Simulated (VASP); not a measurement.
Input of a VASP 6.6.1 run:

File INCAR:

```
  ALGO = Normal
  EDIFF = 1E-7
  EDIFFG = -0.08
  ENCUT = 500
  GGA = PE
  GGA_COMPAT = False
  IBRION = 2
  ISIF = 3
  ISMEAR = 0
  LASPH = True
  LCHARG = False
  LMAXMIX = 6
  LREAL = False
  LWAVE = False
  NELM = 200
  NELMIN = 4
  NSW = 36
  PREC = Accurate
  SIGMA = 0.2
```

KPOINTS

```
k-points
0
Gamma
  4 4 4
```

The input POSCAR:

```
SmZn3I2
1.0
   -3.1676890800      3.1676890800      4.3398746200
    3.1676890800     -3.1676890800      4.3398746200
    3.1676890800      3.1676890800     -4.3398746200
Sm Zn I
1 3 2
Direct
    0.0000000000      0.0000000000      0.0000000000
    0.7253483700      0.7253483700      0.0000000000
    0.2746516300      0.2746516300      0.0000000000
    0.5000000000      0.5000000000      0.0000000000
    0.7500000000      0.2500000000      0.5000000000
    0.2500000000      0.7500000000      0.5000000000
```

Potentials or basis: VASP PAW PBE potentials, release 64 (Sm_3, Zn, I), 4f in core.

Command:

```bash
$ cat potpaw_PBE.64/Sm_3/POTCAR potpaw_PBE.64/Zn/POTCAR potpaw_PBE.64/I/POTCAR > POTCAR
$ mpirun -np 1 vasp_std > vasp.out
```

**Question.** What does it give for the space group after relaxing (to 0.1 Å)?

**Answer.** I4/mmm (No. 139).

**Question.** Predict the band gap on the k mesh.

**Answer.** Zero (an odd number of electrons rules out a gap without spin polarisation).

The path:
```tsv
step	energy change (eV)	largest force (eV/Å)	pressure (GPa)	volume (Å³)
1	0.0000	2.6737	12.74	174.19
2	-2.8146	0.3780	-2.28	231.73
3	-3.3511	0.9026	-0.01	206.57
4	-3.3509	0.8943	-0.44	209.43
5	-3.3539	0.9004	-0.27	208.24
6	-3.4208	0.5616	-0.44	207.04
7	-3.4605	0.0748	-0.59	205.07
8	-3.4720	0.0730	-0.02	200.31
```

Caveat: spin-orbit coupling is left out, which moves the levels of the heavy elements; the 4f electrons are frozen in the core, so they carry no moment and show no levels; the run has no spin polarisation; the relaxation stopped at a loose force limit of 0.08 eV/Å, so its end isn't a converged minimum. Spin polarisation is off, so any magnetic state and its effect on volume and gap are missing.

Run time: the PBE cell relaxation behind this (6 atoms in its input) took 8.3 min on one MPI rank of Intel Xeon 6975P-C (Granite Rapids). The host was shared with other jobs, which can slow a run.
